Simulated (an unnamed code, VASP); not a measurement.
# Two plane-wave programs on BaF2

```
Ba F
1.0
     0.00000    3.10005    3.10005
     3.10005    0.00000    3.10005
     3.10005    3.10005    0.00000
Ba F
1 2
Cartesian
  0.0000 0.0000 0.0000
  1.5500 1.5500 1.5500
  4.6501 4.6501 4.6501
```

Alike in both runs: task relaxation of cell and atoms; functional PBEsol; k mesh 6 × 6 × 6; occupations gaussian, width 0.02 eV; no spin polarisation.

```csv
,VASP,unnamed code
version,VASP 6.6.1,unnamed code
potentials or method,"VASP PAW PBE potentials, release 64 (Ba_sv, F_h)","scalar-relativistic, plane waves, PAW"
plane-wave cutoff (eV),1350,420
valence electrons in the cell,24,24
```

|  | VASP | unnamed code | unnamed code less VASP |
| --- | --- | --- | --- |
| gap on the k mesh at the Fermi level, each at its own relaxed structure (eV) | 6.70 | 6.86 | +0.159 |
| relaxed volume (Å³/atom) | 19.63 | 19.27 | -0.356 |
| relaxed length of the cell vector where the two differ most in proportion (Å) | 4.367 | 4.340 | -0.0266 |

VASP's potentials were made for PBE, not for PBEsol.

Neither program's run includes spin-orbit coupling.

How long it took:

- unnamed code: 9.2 s of wall time on 1 thread of an Arm Neoverse V1, started by `dft run input.yaml --threads 1 --pin off --max-ram 4096MiB --backend cpu --events-out ev --progress --plain --runs-dir out`.

Each time is that of a single run on a host shared with other jobs, which can slow it. The unnamed code's time covers its whole relaxation, of 7 steps. The unnamed code was a development build.
